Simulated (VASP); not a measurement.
Here is a VASP 6.6.1 calculation.

The input INCAR:

```
ALGO = Normal
DIPOL = 0.5 0.5 0.394
EDIFF = 1E-6
ENCUT = 520
GGA = PE
GGA_COMPAT = F
IDIPOL = 3
ISIF = 2
ISMEAR = 0
IVDW = 12
LASPH = T
LCHARG = T
LDIPOL = T
LELF = T
LREAL = F
LVACPOTAV = T
LVHAR = T
LWAVE = F
NBANDS = 50
NELM = 120
NELMDL = -8
PREC = Accurate
SIGMA = 0.05
```

File KPOINTS:

```
k-points
0
Gamma
  7 7 1
```

Contents of POSCAR:

```
SnO
1.0
    3.8201526160      0.0002954389      0.0000000000
   -0.0003145156      3.8201526145      0.0000000000
    0.0000000000      0.0000000000     22.2260756252
Sn O
4 4
Direct
    0.9999453016      0.9999453016      0.2024648920
    0.4999453016      0.4999453016      0.3086352796
    0.7499453016      0.7499453016      0.4799568450
    0.2499453016      0.2499453016      0.5861270394
    0.9999461184      0.4999461184      0.2555745602
    0.4999461184      0.9999461184      0.2555745602
    0.7499461184      0.2499461184      0.5330178517
    0.2499461184      0.7499461184      0.5330178517
```

Potentials or basis: VASP PAW PBE potentials, release 64 (Sn_d, O).

The run is started by

```sh
$ cat potpaw_PBE.64/Sn_d/POTCAR potpaw_PBE.64/O/POTCAR > POTCAR
$ mpirun -np 1 vasp_std > vasp.out
```

Q: Predict the largest force.

A: 0.121 eV/Å.

Q: What does it give for the band gap on the k mesh?

A: 2.32 eV (least direct gap 2.48 eV).

Q: Estimate the dispersion energy per atom.

A: -0.159 eV.

Forces on the atoms (eV/Å):
```
Sn  -0.009 -0.009 -0.097
Sn  -0.051 -0.051  0.097
Sn   0.051  0.051 -0.097
Sn   0.009  0.009  0.097
O   -0.046  0.017  0.001
O    0.017 -0.046  0.001
O   -0.017  0.046 -0.001
O    0.046 -0.017 -0.001
```

Caveat: the cell differs from its parent crystal (layers slid over each other, then relaxed in part); spin-orbit coupling is left out, which moves the levels of the heavy elements.

Timing: the PBE+D3(BJ) single point behind this (8 atoms in its input) took 5.7 min of wall time on one MPI rank of virtual AMD Turin. The host was shared with other jobs.
